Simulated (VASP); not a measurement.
# Fe in VASP: single point with PBE+U

Aim: the single point of Fe with PBE+U.

All numbers are computed with VASP 6.6.1; they aren't measurements. Logs are shortened: lines on timing, memory, paths and dates and some standing lists are left out, and cuts for length are marked.

## 1. The cell of the first run

The cell holds a slab with vacuum, 5 atoms: a = 2.830 Å, b = 2.830 Å, c = 18.660 Å, α = 90.00°, β = 90.00°, γ = 90.00°.

## 2. Single point, PBE+U, collinear spin, ferromagnetic start

The input, INCAR:

```
PREC = Accurate
ENCUT = 520
EDIFF = 1E-6
ISMEAR = -1
SIGMA = 0.1
LREAL = F
LASPH = T
NELM = 200
ALGO = Normal
ISIF = 2
LWAVE = F
LCHARG = F
ISPIN = 2
MAGMOM = 2.4 2.4 2.4 2.4 2.4
LORBIT = 11
LMAXMIX = 4
LDAU = T
LDAUTYPE = 2
LDAUL = 2
LDAUU = 2
LDAUJ = 0
LDAUPRINT = 1
GGA = PE
NBANDS = 32
GGA_COMPAT = F
NELMDL = -8
```

The input, KPOINTS:

```
regular mesh
0
Gamma
  6 6 1
```

The input, POSCAR:

```
Fe
1.0
    2.8300000000      0.0000000000      0.0000000000
    0.0000000000      2.8300000000      0.0000000000
    0.0000000000      0.0000000000     18.6600000000
Fe
5
Direct
    0.0000000000      0.0000000000      0.3483390000
    0.5000000000      0.5000000000      0.4241690000
    0.0000000000      0.0000000000      0.5000000000
    0.5000000000      0.5000000000      0.5758310000
    0.0000000000      0.0000000000      0.6516610000
```

Potentials or basis: VASP PAW PBE potentials, release 64 (Fe).

The run is started by

```console
$ cat potpaw_PBE.64/Fe/POTCAR > POTCAR
$ mpirun -np 1 vasp_std > vasp.out
```

OUTCAR:

```text
PREC = Accurate
   ENCUT = 520
   EDIFF = 1E-6
   ISMEAR = -1
   LREAL = F
   LASPH = T
   NELM = 200
   ISIF = 2
   ISPIN = 2
   LORBIT = 11
   GGA = PE
   NELMDL = -8

 ion  position               nearest neighbor table
   1  0.000  0.000  0.348-   2 2.45   2 2.45   2 2.45   2 2.45   3 2.83
   2  0.500  0.500  0.424-   1 2.45   1 2.45   1 2.45   1 2.45   3 2.45   3 2.45   3 2.45   3 2.45
                             4 2.83
   3  0.000  0.000  0.500-   2 2.45   4 2.45   2 2.45   4 2.45   2 2.45   4 2.45   2 2.45   4 2.45
                             1 2.83   5 2.83
   4  0.500  0.500  0.576-   5 2.45   5 2.45   5 2.45   5 2.45   3 2.45   3 2.45   3 2.45   3 2.45
                             2 2.83
   5  0.000  0.000  0.652-   4 2.45   4 2.45   4 2.45   4 2.45   3 2.83

  LATTYP: Found a simple tetragonal cell.
 ALAT       =     2.8300000000
 C/A-ratio  =     6.5936395760

  Lattice vectors:

 A1 = (   2.8300000000,   0.0000000000,   0.0000000000)
 A2 = (   0.0000000000,   2.8300000000,   0.0000000000)
 A3 = (   0.0000000000,   0.0000000000,  18.6600000000)

Analysis of symmetry for initial positions (statically):
=====================================================================
 Subroutine PRICEL returns:
 Original cell was already a primitive cell.

 Routine SETGRP: Setting up the symmetry group for a
 simple tetragonal supercell.

 Subroutine GETGRP returns: Found 16 space group operations
 (whereof 16 operations were pure point group operations)
 out of a pool of 16 trial point group operations.

The static configuration has the point symmetry D_4h.

Analysis of symmetry for dynamics (positions and initial velocities):
=====================================================================
 Subroutine PRICEL returns:
 Original cell was already a primitive cell.

 Routine SETGRP: Setting up the symmetry group for a
 simple tetragonal supercell.

 Subroutine GETGRP returns: Found 16 space group operations
 (whereof 16 operations were pure point group operations)
 out of a pool of 16 trial point group operations.

The dynamic configuration has the point symmetry D_4h.

Analysis of structural, dynamic, and magnetic symmetry:
=====================================================================
 Subroutine PRICEL returns:
 Original cell was already a primitive cell.

 Routine SETGRP: Setting up the symmetry group for a
 simple tetragonal supercell.

 Subroutine GETGRP returns: Found 16 space group operations
 (whereof 16 operations were pure point group operations)
 out of a pool of 16 trial point group operations.

The overall configuration has the point symmetry D_4h.

 Subroutine INISYM returns: Found 16 space group operations
 (whereof 16 operations are pure point group operations),
 and found     1 'primitive' translations

----------------------------------------------------------------------------------------

                                     Primitive cell

  volume of cell :     149.4461

  direct lattice vectors                    reciprocal lattice vectors
     2.830000000  0.000000000  0.000000000     0.353356890  0.000000000  0.000000000
     0.000000000  2.830000000  0.000000000     0.000000000  0.353356890  0.000000000
     0.000000000  0.000000000 18.660000000     0.000000000  0.000000000  0.053590568

  length of vectors
     2.830000000  2.830000000 18.660000000     0.353356890  0.353356890  0.053590568

  position of ions in fractional coordinates (direct lattice)
     0.000000000  0.000000000  0.348339000
     0.500000000  0.500000000  0.424169000
     0.000000000  0.000000000  0.500000000
     0.500000000  0.500000000  0.575831000
     0.000000000  0.000000000  0.651661000

  ion indices of the primitive-cell ions
   primitive index   ion index
                 1           1
                 2           2
                 3           3
                 4           4
                 5           5

----------------------------------------------------------------------------------------

 KPOINTS: regular mesh

Automatic generation of k-mesh.
 Grid dimensions read from file:
 generate k-points for:    6    6    1

 Generating k-lattice:

  Cartesian coordinates                     Fractional coordinates (reciprocal lattice)
[... 22 lines left out ...]
  0.333333  0.166667  0.000000      8.000000
  0.500000  0.166667  0.000000      4.000000
  0.333333  0.333333  0.000000      4.000000
  0.500000  0.333333  0.000000      4.000000
  0.500000  0.500000  0.000000      1.000000
   k-points           NKPTS =     10   k-points in BZ     NKDIM =     10   number of bands    NBANDS=     32
   number of dos      NEDOS =    301   number of ions     NIONS =      5
   total plane-waves  NPLWV =  80640
   dimension x,y,z NGX =    24 NGY =   24 NGZ =  140
   dimension x,y,z NGXF=    48 NGYF=   48 NGZF=  280
   ions per type =               5
   NGX,Y,Z   is equivalent  to a cutoff of  14.10, 14.10, 12.47 a.u.
   NGXF,Y,Z  is equivalent  to a cutoff of  28.20, 28.20, 24.95 a.u.
 SYSTEM =  unknown system
   PREC   = accura    normal or accurate (medium, high low for compatibility)
   ISTART =      0    job   : 0-new  1-cont  2-samecut
   ICHARG =      2    charge: 1-file 2-atom 10-const
   ISPIN  =      2    spin polarized calculation?
   LNONCOLLINEAR =      F non collinear calculations
   LSORBIT =      F    spin-orbit coupling
   LASPH  =      T    aspherical Exc in radial PAW
   ENCUT  =  520.0 eV  38.22 Ry    6.18 a.u.   5.26  5.26 34.70*2*pi/ulx,y,z
   NELM   =    200;   NELMIN=  2; NELMDL= -8     # of ELM steps
   EDIFF  = 0.1E-05   stopping-criterion for ELM
   LREAL  =      F    real-space projection
   EDIFFG = 0.1E-04   stopping-criterion for IOM
   NSW    =      0    number of steps for IOM
   IBRION =     -1    ionic relax: 0-MD 1-quasi-New 2-CG
   NFREE  =      0    steps in history (QN), initial steepest desc. (CG)
   ISIF   =      2    stress and relaxation
   ISYM   =      2    0-nonsym 1-usesym 2-fastsym
   POTIM  = 0.5000    time-step for ionic-motion
   TEBEG  =    0.0;   TEEND  =   0.0 temperature during run
   PSTRESS=    0.0 pullay stress
   NELECT =      40.0000    total number of electrons
   NUPDOWN=      -1.0000    fix difference up-down
   EMIN   =  10.00;   EMAX   =-10.00  energy-range for DOS
   EFERMI =   0.00;   METHOD = LEGACY
   ISMEAR =    -1;   SIGMA  =   0.10  broadening in eV -4-tet -1-fermi 0-gaus
   EFERMI_NEDOS =   21; number of points for ismear=-14 and -15
   IALGO  =     38    algorithm
   IMIX   =      4    mixing-type and parameters
     AMIX     =   0.40;   BMIX     =  1.00
     AMIX_MAG =   1.60;   BMIX_MAG =  1.00
  volume/ion in A,a.u.               =      29.89       201.70
  Fermi-wavevector in a.u.,A,eV,Ry     =   1.055034  1.993726 15.144615  1.113098
  Thomas-Fermi vector in A             =   2.190217
   LORBIT       =     11    0 simple, 1 ext, 2 COOP (PROOUT), +10 PAW based schemes
 LDA+U is selected, type is set to LDAUTYPE =  2
   angular momentum for each species LDAUL =     2
   U (eV)           for each species LDAUU =   2.0
   J (eV)           for each species LDAUJ =   0.0
   GGA     = PE    functional components
   LHFCALC =     F    Hartree Fock is set to
   AEXX    =    0.0000 exact exchange contribution
   IVDW    =     0    specifies the selected vdW correction
   LEPSILON=     F    determine dielectric tensor
   LRPA    =     F    only Hartree local field effects (RPA)
 spin polarized calculation
  energy-cutoff  :      520.00
  volume of cell :      149.45
 maximum number of plane-waves:      4061
 NGX is ok and might be reduce to    24
   NGX = 11   NGY = 11   NGZ = 69

atom =   1  type =  1  l = 2

 onsite density matrix

spin component  1
[... 149 lines left out ...]
  o =  0.2441  v =  0.0000  0.0000  0.0000  0.0000  0.0000  0.0000  0.0000  1.0000  0.0000  0.0000      0.0000  0.0000  0.0000  0.0000  0.0000  0.0000  0.0000  0.0000  0.0000  0.0000
  o =  0.2528  v =  0.0000  0.0000  0.0000  0.0000  0.0000  0.0000  0.0000 -0.0000 -0.0000  1.0000      0.0000  0.0000  0.0000  0.0000  0.0000  0.0000  0.0000  0.0000  0.0000  0.0000
  o =  0.2876  v =  0.0000  0.0000  0.0000  0.0000  0.0000  0.0000 -0.1342  0.0000 -0.9910  0.0000      0.0000  0.0000  0.0000  0.0000  0.0000  0.0000  0.0000  0.0000  0.0000  0.0000
  o =  0.2876  v =  0.0000  0.0000  0.0000  0.0000  0.0000  0.0000 -0.9910  0.0000  0.1342  0.0000      0.0000  0.0000  0.0000  0.0000  0.0000  0.0000  0.0000  0.0000  0.0000  0.0000
  o =  0.4210  v =  0.0000  0.0000  0.0000  0.0000  0.0000  1.0000  0.0000  0.0000  0.0000  0.0000      0.0000  0.0000  0.0000  0.0000  0.0000  0.0000  0.0000  0.0000  0.0000  0.0000
  o =  0.9228  v =  1.0000  0.0000  0.0000  0.0000  0.0000  0.0000  0.0000  0.0000  0.0000  0.0000      0.0000  0.0000  0.0000  0.0000  0.0000  0.0000  0.0000  0.0000  0.0000  0.0000
  o =  0.9285  v =  0.0000  0.0000 -0.0000 -0.0000  1.0000  0.0000  0.0000  0.0000  0.0000  0.0000      0.0000  0.0000  0.0000  0.0000  0.0000  0.0000  0.0000  0.0000  0.0000  0.0000
  o =  0.9317  v =  0.0000  0.9984  0.0000  0.0573 -0.0000  0.0000  0.0000  0.0000  0.0000  0.0000      0.0000  0.0000  0.0000  0.0000  0.0000  0.0000  0.0000  0.0000  0.0000  0.0000
  o =  0.9317  v =  0.0000  0.0573  0.0000 -0.9984 -0.0000  0.0000  0.0000  0.0000  0.0000  0.0000      0.0000  0.0000  0.0000  0.0000  0.0000  0.0000  0.0000  0.0000  0.0000  0.0000
  o =  0.9388  v =  0.0000 -0.0000  1.0000 -0.0000  0.0000  0.0000  0.0000  0.0000  0.0000  0.0000      0.0000  0.0000  0.0000  0.0000  0.0000  0.0000  0.0000  0.0000  0.0000  0.0000

 number of electron      40.0000019 magnetization      14.1222308

 Free energy of the ion-electron system (eV)
  ---------------------------------------------------
  ext. energy  EPLUGINS =         0.00000000
  ---------------------------------------------------
  free energy    TOTEN  =       -31.13403280 eV

  energy without entropy =      -31.00072225  energy(sigma->0) =      -31.06737752

 E-fermi :   0.2430     XC(G=0):  -6.1449

 val. band max:        0.1904023742   @ k =   0.5000   0.1667   0.0000
 cond. band min:       0.2434868310   @ k =   0.5000   0.0000   0.0000
 fundamental gap:      0.0530844568
 Fermi energy:         0.2429786911

 spin component 1

 k-point     1 :       0.0000    0.0000    0.0000
  band No.  band energies     occupation
      1      -7.8257      1.00000
      2      -6.4099      1.00000
      3      -5.4015      1.00000
      4      -5.3655      1.00000
      5      -5.0028      1.00000
      6      -4.9698      1.00000
[... 339 lines left out ...]
     31       6.7812      0.00000
     32       6.7812      0.00000
 Fermi energy:         0.2429786911

 spin component 2

 k-point     1 :       0.0000    0.0000    0.0000
  band No.  band energies     occupation
      1      -7.6595      1.00000
      2      -6.1026      1.00000
      3      -3.9893      1.00000
      4      -2.4766      1.00000
      5      -2.1717      1.00000
      6      -2.0429      1.00000
[... 339 lines left out ...]
     31       8.1735      0.00000
     32       8.6922      0.00000

------------------------ aborting loop because EDIFF is reached ----------------------------------------

  FORCE on cell =-STRESS in cart. coord.  units (eV):
  Direction    XX          YY          ZZ          XY          YZ          ZX
  --------------------------------------------------------------------------------------
  -------------------------------------------------------------------------------------
  Total        1.0511041      1.0511041      2.0232277      0.0000000      0.0000000     -0.0000000
  in kB       11.2686480     11.2686480     21.6905632      0.0000000      0.0000000     -0.0000000
  external PRESSURE =      14.7426197 kB  Pullay stress =       0.0000000 kB

 VOLUME and BASIS-vectors are now :
 -----------------------------------------------------------------------------
  energy-cutoff  :      520.00
  volume of cell :      149.45
      direct lattice vectors                 reciprocal lattice vectors
     2.830000000  0.000000000  0.000000000     0.353356890  0.000000000  0.000000000
     0.000000000  2.830000000  0.000000000     0.000000000  0.353356890  0.000000000
     0.000000000  0.000000000 18.660000000     0.000000000  0.000000000  0.053590568

 POSITION                                       TOTAL-FORCE (eV/Angst)
 -----------------------------------------------------------------------------------
      0.00000      0.00000      6.50001        -0.000000     -0.000000     -0.058551
      1.41500      1.41500      7.91499        -0.000000      0.000000     -0.599413
      0.00000      0.00000      9.33000        -0.000000      0.000000      0.000000
      1.41500      1.41500     10.74501        -0.000000      0.000000      0.599413
      0.00000      0.00000     12.15999         0.000000     -0.000000      0.058551
 -----------------------------------------------------------------------------------
    total drift:                                0.000000     -0.000000      0.000000

  FREE ENERGIE OF THE ION-ELECTRON SYSTEM (eV)
  ---------------------------------------------------
  free  energy   TOTEN  =       -31.1340327950 eV

  energy  without entropy=      -31.0007222459  energy(sigma->0) =      -31.06737752

 total charge

# of ion       s       p       d       tot
------------------------------------------
    1        0.465   0.342   6.126   6.932
    2        0.487   0.526   6.298   7.311
    3        0.495   0.539   6.259   7.292
    4        0.487   0.526   6.298   7.311
    5        0.465   0.342   6.126   6.932
--------------------------------------------------
tot          2.398   2.274  31.108  35.780

 magnetization (x)

# of ion       s       p       d       tot
------------------------------------------
    1        0.002  -0.029   3.160   3.133
    2       -0.025  -0.082   2.692   2.585
    3       -0.014  -0.087   2.813   2.713
    4       -0.025  -0.082   2.692   2.585
    5        0.002  -0.029   3.160   3.133
--------------------------------------------------
tot         -0.061  -0.308  14.518  14.149
```

Wall time 6.9 min (1 thread of Intel Xeon 8259CL, shared host); peak memory 0.34 GiB.

Results:

| Item | Value |
| --- | --- |
| Free energy | -31.1340 eV |
| Largest force | 0.599 eV/Å |
| Net moment | 14.12 μB per cell |
| Site moments | Fe +3.13, +2.58, +2.71 (each value once) μB |
| Valence electrons inside the program's atomic spheres | Fe 6.93, 7.31, 7.29 (each value once) |

Forces on the atoms (eV/Å):
```
Fe   0.000  0.000 -0.059
Fe   0.000  0.000 -0.599
Fe   0.000  0.000  0.000
Fe   0.000  0.000  0.599
Fe   0.000  0.000  0.059
```

Eigenvalues of the final occupation matrices:
| site | spin | trace | eigenvalues |
| --- | --- | --- | --- |
| site 1 d | 1 | 4.65 | 0.92 0.93 0.93 0.93 0.94 |
| site 1 d | 2 | 1.49 | 0.24 0.25 0.29 0.29 0.42 |
| site 2 d | 1 | 4.51 | 0.89 0.89 0.90 0.91 0.91 |
| site 2 d | 2 | 1.82 | 0.22 0.22 0.43 0.47 0.47 |
| site 3 d | 1 | 4.55 | 0.90 0.90 0.90 0.93 0.93 |
| site 3 d | 2 | 1.74 | 0.21 0.25 0.40 0.44 0.44 |
| site 4 d | 1 | 4.51 | 0.89 0.89 0.90 0.91 0.91 |
| site 4 d | 2 | 1.82 | 0.22 0.22 0.43 0.47 0.47 |
| site 5 d | 1 | 4.65 | 0.92 0.93 0.93 0.93 0.94 |
| site 5 d | 2 | 1.49 | 0.24 0.25 0.29 0.29 0.42 |

Caveat: the k points lie up to 0.37 Å⁻¹ apart; there is no dipole correction, which matters where the two faces differ; the U is typed as a test and isn't derived for this compound. The state reached can hang on the start; a lower one may exist.
